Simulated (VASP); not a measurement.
# ZnHg3 (Pm-3m) in VASP: notebook

ZnHg3 is run at these levels: LDA; tasks: single point.

All numbers are computed with VASP 6.6.1; they aren't measurements. Logs are shortened: lines on timing, memory, paths and dates and some standing lists are left out, and cuts for length are marked.

## Step 1: The cell of the first run

It takes space group Pm-3m (No. 221, cubic). The conventional cell has a = 5.051 Å, b = 5.051 Å, c = 5.051 Å, α = 90.00°, β = 90.00°, γ = 90.00°. Within 3.3 Å of Zn (site symmetry m-3m) lie 6 Hg at 2.53 Å. Within 3.3 Å of Hg (site symmetry 4/mmm) lie 2 Zn at 2.53 Å.

## Step 2: Single point, LDA

The input, INCAR:

```
PREC = Accurate
ENCUT = 500
EDIFF = 1E-6
ISMEAR = 1
SIGMA = 0.05
LREAL = F
LASPH = T
NELM = 120
ALGO = Normal
ISIF = 2
LWAVE = F
LCHARG = F
NBANDS = 32
GGA_COMPAT = F
```

The input, KPOINTS:

```
regular mesh
0
Gamma
  5 5 5
```

The input, POSCAR:

```
ZnHg3
1.0
    5.0513061227      0.0000000000      0.0000000000
    0.0000000000      5.0513061227      0.0000000000
    0.0000000000      0.0000000000      5.0513061227
Zn Hg
1 3
Direct
    0.0000000000      0.0000000000      0.0000000000
    0.5000000000      0.0000000000      0.0000000000
    0.0000000000      0.0000000000      0.5000000000
    0.0000000000      0.5000000000      0.0000000000
```

Potentials or basis: VASP PAW LDA potentials, release 64 (Zn, Hg).

The run is started by

```
cat potpaw_LDA.64/Zn/POTCAR potpaw_LDA.64/Hg/POTCAR > POTCAR
mpirun -np 1 vasp_std > vasp.out
```

OUTCAR:

```text
PREC = Accurate
   ENCUT = 500
   EDIFF = 1E-6
   ISMEAR = 1
   LREAL = F
   LASPH = T
   NELM = 120
   ISIF = 2

 ion  position               nearest neighbor table
   1  0.000  0.000  0.000-   2 2.53   3 2.53   4 2.53   3 2.53   4 2.53   2 2.53
   2  0.500  0.000  0.000-   1 2.53   1 2.53   4 3.57   3 3.57   4 3.57   3 3.57   3 3.57   4 3.57
                             3 3.57   4 3.57
   3  0.000  0.000  0.500-   1 2.53   1 2.53   4 3.57   2 3.57   2 3.57   4 3.57   4 3.57   4 3.57
                             2 3.57   2 3.57
   4  0.000  0.500  0.000-   1 2.53   1 2.53   3 3.57   3 3.57   2 3.57   2 3.57   3 3.57   3 3.57
                             2 3.57   2 3.57

  LATTYP: Found a simple cubic cell.
 ALAT       =     5.0513061227

  Lattice vectors:

 A1 = (   5.0513061227,   0.0000000000,   0.0000000000)
 A2 = (   0.0000000000,   5.0513061227,   0.0000000000)
 A3 = (   0.0000000000,   0.0000000000,   5.0513061227)

Analysis of symmetry for initial positions (statically):
=====================================================================
 Subroutine PRICEL returns:
 Original cell was already a primitive cell.

 Routine SETGRP: Setting up the symmetry group for a
 simple cubic supercell.

 Subroutine GETGRP returns: Found 48 space group operations
 (whereof 48 operations were pure point group operations)
 out of a pool of 48 trial point group operations.

The static configuration has the point symmetry O_h .

Analysis of symmetry for dynamics (positions and initial velocities):
=====================================================================
 Subroutine PRICEL returns:
 Original cell was already a primitive cell.

 Routine SETGRP: Setting up the symmetry group for a
 simple cubic supercell.

 Subroutine GETGRP returns: Found 48 space group operations
 (whereof 48 operations were pure point group operations)
 out of a pool of 48 trial point group operations.

The dynamic configuration has the point symmetry O_h .

 Subroutine INISYM returns: Found 48 space group operations
 (whereof 48 operations are pure point group operations),
 and found     1 'primitive' translations

----------------------------------------------------------------------------------------

                                     Primitive cell

  volume of cell :     128.8876

  direct lattice vectors                    reciprocal lattice vectors
     5.051306123  0.000000000  0.000000000     0.197968600  0.000000000  0.000000000
     0.000000000  5.051306123  0.000000000     0.000000000  0.197968600  0.000000000
     0.000000000  0.000000000  5.051306123     0.000000000  0.000000000  0.197968600

  length of vectors
     5.051306123  5.051306123  5.051306123     0.197968600  0.197968600  0.197968600

  position of ions in fractional coordinates (direct lattice)
     0.000000000  0.000000000  0.000000000
     0.500000000  0.000000000  0.000000000
     0.000000000  0.000000000  0.500000000
     0.000000000  0.500000000  0.000000000

  ion indices of the primitive-cell ions
   primitive index   ion index
                 1           1
                 2           2
                 3           3
                 4           4

----------------------------------------------------------------------------------------

 KPOINTS: regular mesh

Automatic generation of k-mesh.
 Grid dimensions read from file:
 generate k-points for:    5    5    5

 Generating k-lattice:

  Cartesian coordinates                     Fractional coordinates (reciprocal lattice)
     0.039593720  0.000000000  0.000000000     0.200000000  0.000000000  0.000000000
     0.000000000  0.039593720  0.000000000     0.000000000  0.200000000  0.000000000
     0.000000000  0.000000000  0.039593720     0.000000000  0.000000000  0.200000000

  Length of vectors
     0.039593720  0.039593720  0.039593720

  Shift w.r.t. Gamma in fractional coordinates (k-lattice)
     0.000000000  0.000000000  0.000000000

 Subroutine IBZKPT returns following result:
 ===========================================

 Found     10 irreducible k-points:

 Following reciprocal coordinates:
            Coordinates               Weight
  0.000000  0.000000  0.000000      1.000000
  0.200000  0.000000  0.000000      6.000000
  0.400000  0.000000  0.000000      6.000000
  0.200000  0.200000  0.000000     12.000000
  0.400000  0.200000  0.000000     24.000000
  0.400000  0.400000  0.000000     12.000000
  0.200000  0.200000  0.200000      8.000000
  0.400000  0.200000  0.200000     24.000000
  0.400000  0.400000  0.200000     24.000000
  0.400000  0.400000  0.400000      8.000000
   k-points           NKPTS =     10   k-points in BZ     NKDIM =     10   number of bands    NBANDS=     32
   number of dos      NEDOS =    301   number of ions     NIONS =      4
   total plane-waves  NPLWV =  64000
   dimension x,y,z NGX =    40 NGY =   40 NGZ =   40
   dimension x,y,z NGXF=    80 NGYF=   80 NGZF=   80
   ions per type =               1   3
   NGX,Y,Z   is equivalent  to a cutoff of  13.16, 13.16, 13.16 a.u.
   NGXF,Y,Z  is equivalent  to a cutoff of  26.33, 26.33, 26.33 a.u.
 SYSTEM =  unknown system
   PREC   = accura    normal or accurate (medium, high low for compatibility)
   ISTART =      0    job   : 0-new  1-cont  2-samecut
   ICHARG =      2    charge: 1-file 2-atom 10-const
   ISPIN  =      1    spin polarized calculation?
   LNONCOLLINEAR =      F non collinear calculations
   LSORBIT =      F    spin-orbit coupling
   LASPH  =      T    aspherical Exc in radial PAW
   ENCUT  =  500.0 eV  36.75 Ry    6.06 a.u.   9.21  9.21  9.21*2*pi/ulx,y,z
   NELM   =    120;   NELMIN=  2; NELMDL= -5     # of ELM steps
   EDIFF  = 0.1E-05   stopping-criterion for ELM
   LREAL  =      F    real-space projection
   EDIFFG = 0.1E-04   stopping-criterion for IOM
   NSW    =      0    number of steps for IOM
   IBRION =     -1    ionic relax: 0-MD 1-quasi-New 2-CG
   NFREE  =      0    steps in history (QN), initial steepest desc. (CG)
   ISIF   =      2    stress and relaxation
   ISYM   =      2    0-nonsym 1-usesym 2-fastsym
   POTIM  = 0.5000    time-step for ionic-motion
   TEBEG  =    0.0;   TEEND  =   0.0 temperature during run
   PSTRESS=    0.0 pullay stress
   NELECT =      48.0000    total number of electrons
   NUPDOWN=      -1.0000    fix difference up-down
   EMIN   =  10.00;   EMAX   =-10.00  energy-range for DOS
   EFERMI =   0.00;   METHOD = LEGACY
   ISMEAR =     1;   SIGMA  =   0.05  broadening in eV -4-tet -1-fermi 0-gaus
   EFERMI_NEDOS =   21; number of points for ismear=-14 and -15
   IALGO  =     38    algorithm
   IMIX   =      4    mixing-type and parameters
     AMIX     =   0.40;   BMIX     =  1.00
     AMIX_MAG =   1.60;   BMIX_MAG =  1.00
  volume/ion in A,a.u.               =      32.22       217.44
  Fermi-wavevector in a.u.,A,eV,Ry     =   1.177836  2.225788 18.875336  1.387298
  Thomas-Fermi vector in A             =   2.314176
   LORBIT       =      0    0 simple, 1 ext, 2 COOP (PROOUT), +10 PAW based schemes
   GGA     = CA    functional components
   LHFCALC =     F    Hartree Fock is set to
   AEXX    =    0.0000 exact exchange contribution
   IVDW    =     0    specifies the selected vdW correction
   LEPSILON=     F    determine dielectric tensor
   LRPA    =     F    only Hartree local field effects (RPA)
 non-spin polarized calculation
 Methfessel and Paxton  Order N= 1 SIGMA  =   0.05
  energy-cutoff  :      500.00
  volume of cell :      128.89
 maximum number of plane-waves:      3295
 NGX is ok and might be reduce to    40

 number of electron      48.0000038 magnetization

 Free energy of the ion-electron system (eV)
  ---------------------------------------------------
  ext. energy  EPLUGINS =         0.00000000
  ---------------------------------------------------
  free energy    TOTEN  =        -3.44139777 eV

  energy without entropy =       -3.44190600  energy(sigma->0) =       -3.44156718

 E-fermi :   0.7343     XC(G=0):  -8.8464

 val. band max:        0.7099753031   @ k =   0.4000   0.4000   0.0000
 cond. band min:       0.7775638826   @ k =   0.4000   0.2000   0.0000
 fundamental gap:      0.0675885795
 Fermi energy:         0.7342709453

 k-point     1 :       0.0000    0.0000    0.0000
  band No.  band energies     occupation
      1      -9.1359      2.00000
      2      -8.4405      2.00000
      3      -8.4405      2.00000
      4      -8.0029      2.00000
      5      -8.0029      2.00000
      6      -8.0029      2.00000
[... 24 lines left out ...]
     31       6.2503      0.00000
     32       6.2503      0.00000

 k-point     2 :       0.2000    0.0000    0.0000
  band No.  band energies     occupation
      1      -8.9843      2.00000
      2      -8.4377      2.00000
      3      -8.2905      2.00000
      4      -7.9972      2.00000
      5      -7.9145      2.00000
      6      -7.9145      2.00000
[... 24 lines left out ...]
     31       5.4071      0.00000
     32       6.3666      0.00000

 k-point     3 :       0.4000    0.0000    0.0000
  band No.  band energies     occupation
      1      -8.8177      2.00000
      2      -8.4332      2.00000
      3      -7.9878      2.00000
      4      -7.7281      2.00000
      5      -7.7281      2.00000
      6      -7.6385      2.00000
[... 24 lines left out ...]
     31       6.6682      0.00000
     32       6.6682      0.00000

 k-point     4 :       0.2000    0.2000    0.0000
  band No.  band energies     occupation
      1      -8.8222      2.00000
      2      -8.3377      2.00000
      3      -8.2576      2.00000
      4      -7.9176      2.00000
      5      -7.9003      2.00000
      6      -7.8248      2.00000
[... 164 lines left out ...]
     31       7.1812      0.00000
     32       7.2254      0.00000

 k-point     9 :       0.4000    0.4000    0.2000
  band No.  band energies     occupation
      1      -8.3322      2.00000
      2      -7.7723      2.00000
      3      -7.7251      2.00000
      4      -7.6115      2.00000
      5      -7.5457      2.00000
      6      -7.3981      2.00000
[... 24 lines left out ...]
     31       7.2880      0.00000
     32       7.5993      0.00000

 k-point    10 :       0.4000    0.4000    0.4000
  band No.  band energies     occupation
      1      -7.7802      2.00000
      2      -7.7802      2.00000
      3      -7.6931      2.00000
      4      -7.4363      2.00000
      5      -7.4363      2.00000
      6      -7.3493      2.00000
[... 24 lines left out ...]
     31       8.9509      0.00000
     32       9.5009      0.00000

------------------------ aborting loop because EDIFF is reached ----------------------------------------

  FORCE on cell =-STRESS in cart. coord.  units (eV):
  Direction    XX          YY          ZZ          XY          YZ          ZX
  --------------------------------------------------------------------------------------
  -------------------------------------------------------------------------------------
  Total        0.2698961      0.2698961      0.2698961      0.0000000     -0.0000000      0.0000000
  in kB        3.3550274      3.3550274      3.3550274      0.0000000     -0.0000000      0.0000000
  external PRESSURE =       3.3550274 kB  Pullay stress =       0.0000000 kB

 VOLUME and BASIS-vectors are now :
 -----------------------------------------------------------------------------
  energy-cutoff  :      500.00
  volume of cell :      128.89
      direct lattice vectors                 reciprocal lattice vectors
     5.051306123  0.000000000  0.000000000     0.197968600  0.000000000  0.000000000
     0.000000000  5.051306123  0.000000000     0.000000000  0.197968600  0.000000000
     0.000000000  0.000000000  5.051306123     0.000000000  0.000000000  0.197968600

 POSITION                                       TOTAL-FORCE (eV/Angst)
 -----------------------------------------------------------------------------------
      0.00000      0.00000      0.00000         0.000000      0.000000      0.000000
      2.52565      0.00000      0.00000         0.000000      0.000000      0.000000
      0.00000      0.00000      2.52565         0.000000      0.000000      0.000000
      0.00000      2.52565      0.00000         0.000000      0.000000      0.000000
 -----------------------------------------------------------------------------------
    total drift:                               -0.000000     -0.000000     -0.000000

  FREE ENERGIE OF THE ION-ELECTRON SYSTEM (eV)
  ---------------------------------------------------
  free  energy   TOTEN  =        -3.4413977681 eV

  energy  without entropy=       -3.4419060044  energy(sigma->0) =       -3.44156718
```

Wall time 32 s (1 thread of Intel Xeon 8481C, shared host); peak memory 0.21 GiB.

What came out:

| Item | Value |
| --- | --- |
| Free energy | -3.4414 eV |
| Pressure | 0.3 GPa |
| Band gap on the k mesh | zero (bands 24 and 25 overlap by 1.22 eV) |

Caveat: spin-orbit coupling is left out, which moves the levels of the heavy elements.

## Step 3: Single point, LDA

This run uses another cell than the first one, of 19.86 Å³/atom.

The input, INCAR:

```
SYSTEM = ZnHg3
PREC     = Accurate       ! precision mode
ENCUT    = 500            ! plane-wave cutoff, eV
EDIFF    = 1E-6           ! SCF threshold, eV
ISMEAR   = 1              ! smearing method
SIGMA    = 0.05           ! smearing width, eV
LREAL    = .FALSE.        ! projectors in reciprocal space
LASPH    = .TRUE.         ! aspherical terms in the spheres
NELM     = 120            ! most SCF steps
ALGO     = Normal         ! electronic algorithm
ISIF     = 2              ! what is computed and relaxed
LWAVE    = .FALSE.        ! write WAVECAR
LCHARG   = .FALSE.        ! write CHGCAR
NBANDS   = 32             ! bands
GGA_COMPAT= .FALSE.
```

The input, KPOINTS:

```
Automatic mesh
0
G
  5 5 5
  0 0 0
```

The input, POSCAR:

```
ZnHg3
1.0
    4.2985375873      0.0000000000      0.0000000000
    0.0000000000      4.2985375873      0.0000000000
    0.0000000000      0.0000000000      4.2985375873
Zn Hg
1 3
Direct
    0.0000000000      0.0000000000      0.0000000000
    0.0000000000      0.5000000000      0.5000000000
    0.5000000000      0.0000000000      0.5000000000
    0.5000000000      0.5000000000      0.0000000000
```

Potentials or basis: VASP PAW LDA potentials, release 64 (Zn, Hg).

The run is started by

```
cat potpaw_LDA.64/Zn/POTCAR potpaw_LDA.64/Hg/POTCAR > POTCAR
mpirun -np 1 vasp_std > vasp.out
```

Run time: 10 s. Hardware: 1 thread of Intel Xeon 8481C, shared host; peak memory 0.16 GiB.

Results (log left out):

```yaml
Free_energy: -4.3359 eV
Pressure: 0.8 GPa
Band_gap_on_the_k_mesh: zero (bands 24 and 25 overlap by 1.76 eV)
```

Levels at points of the mesh, in eV from the Fermi level:
| k point | band 21 | band 22 | band 23 | band 24 | band 25 | band 26 | band 27 | band 28 |
| --- | --- | --- | --- | --- | --- | --- | --- | --- |
| (0.00, 0.00, 0.00) | -5.79 | -0.77 | -0.77 | -0.77 | 0.93 | 0.93 | 1.46 | 6.77 |

Caveat: spin-orbit coupling is left out, which moves the levels of the heavy elements.

The gap in the log of VASP goes by the Fermi energy; the results here count the filled bands.